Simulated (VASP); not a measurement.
Here is a VASP 6.6.1 calculation.

INCAR

```
SYSTEM = La3Ti
  PREC = Accurate
  ENCUT = 500
  EDIFF = 1E-6
  ISMEAR = -1
  SIGMA = 0.05
  LREAL = .FALSE.
  LASPH = .TRUE.
  NELM = 200
  ALGO = Normal
  ISIF = 2
  LWAVE = .FALSE.
  LCHARG = .FALSE.
  GGA = PE
  NBANDS = 30
  GGA_COMPAT = .FALSE.
  LMAXMIX = 6
```

KPOINTS

```
Automatic mesh
0
G
  5 5 5
  0 0 0
```

Contents of POSCAR:

```
La3Ti
1.0
    4.9817033294      0.0000000000      0.0000000000
    0.0000000000      4.9817033294      0.0000000000
    0.0000000000      0.0000000000      4.9817033294
Ti La
1 3
Direct
    0.0000000000      0.0000000000      0.0000000000
    0.0000000000      0.5000000000      0.5000000000
    0.5000000000      0.0000000000      0.5000000000
    0.5000000000      0.5000000000      0.0000000000
```

Potentials or basis: VASP PAW PBE potentials, release 64 (Ti_sv, La).

The run is started by

```bash
$ cat potpaw_PBE.64/Ti_sv/POTCAR potpaw_PBE.64/La/POTCAR > POTCAR
$ mpirun -np 1 vasp_std > vasp.out
```

(1) Estimate the band gap on the k mesh.

(2) Predict the pressure.

Answers

(1) zero (an odd number of electrons rules out a gap without spin polarisation).

(2) 0.0 GPa.

Caveat: spin-orbit coupling is left out, which moves the levels of the heavy elements.

Time and hardware: the PBE single point behind this (4 atoms in its input) needed 2.2 min on one MPI rank of Intel Xeon 8481C. The host was shared with other jobs, which can slow a run.
